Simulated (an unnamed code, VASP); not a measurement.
## One calculation of Li, two programs

Contents of INCAR:

```
PREC     = Accurate       # precision mode
ENCUT    = 520            # plane-wave cutoff, eV
EDIFF    = 1E-6           # SCF threshold, eV
ISMEAR   = 0              # smearing method
SIGMA    = 0.1            # smearing width, eV
LREAL    = False          # projectors in reciprocal space
LASPH    = True           # aspherical terms in the spheres
NELM     = 60             # most SCF steps
ALGO     = Fast           # electronic algorithm
ISIF     = 2              # what is computed and relaxed
LWAVE    = False          # write WAVECAR
LCHARG   = False          # write CHGCAR
GGA      = PS             # functional
NBANDS   = 14             # bands
```

Contents of KPOINTS:

```
regular mesh
0
Gamma
  6 6 2
```

File POSCAR:

```
Li
1.0
    3.3200634151      0.0000000000      0.0000000000
    0.0000000000      3.2214739201      0.0000000000
    0.0000000000      0.0000000000     10.7562626449
Li
4
Direct
    0.2503903352      0.2500000000      0.8813886888
    0.2496096648      0.7500000000      0.3813886888
    0.7503903352      0.2500000000      0.6186113112
    0.7496096648      0.7500000000      0.1186113112
```

Input for the unnamed code:

```yaml
crystal:
  lattice:
    - [3.3200634151, 0.0, 0.0]
    - [0.0, 3.2214739201, 0.0]
    - [0.0, 0.0, 10.7562626449]
  atoms:
    - { symbol: Li, position: [0.2503903352, 0.25, 0.8813886888] }
    - { symbol: Li, position: [0.2496096648, 0.75, 0.3813886888] }
    - { symbol: Li, position: [0.7503903352, 0.25, 0.6186113112] }
    - { symbol: Li, position: [0.7496096648, 0.75, 0.1186113112] }
basis:
  ecutwfc: 420
kpoints:
  mp_grid: { grid: [6, 6, 2] }
hamiltonian:
  xc: pbesol
scf:
  occupations: { method: gaussian, width: 0.1 }
output:
  forces: true
  stress: true
  eigenvalues: true
```

Alike in both runs: task single point; functional PBEsol; k mesh 6 × 6 × 2; occupations gaussian, width 0.1 eV; no spin polarisation.

|  | VASP | unnamed code |
| --- | --- | --- |
| version | VASP 6.6.1 | unnamed code |
| potentials or method | VASP PAW PBE potentials, release 64 (Li_sv) | scalar-relativistic, plane waves, PAW |
| plane-wave cutoff (eV) | 520 | 420 |
| valence electrons in the cell | 12 | 12 |

```tsv
	VASP	unnamed code	unnamed code less VASP
gap on the k mesh at the Fermi level (eV)	none	none	-
rms of the force components (eV/Å)	0.014	0.014	+0.0002
```

VASP's potentials were made for PBE, not for PBEsol. Atom by atom the forces differ by 0.000 eV/Å (rms over components). A gap of «none» marks a metal or a gap that the smearing closes. With one functional, cell and mesh, what is left measures potentials, basis and numerics.

Noted on VASP's run: the cutoff is under 1.25 times that of the potentials, so the pressure is a little rough.

How long it took:

- unnamed code: 1.9 s of wall time on 1 thread of an Arm Neoverse V2, started by `dft run input.yaml --threads 1 --pin off --max-ram 2560MiB --backend cpu --events-out ev --progress --plain --runs-dir out`.

Each time is that of a single run on a host shared with other jobs, which can slow it. A run may also have computed things that aren't shown. The unnamed code was a development build. These times show the scale of the cost.
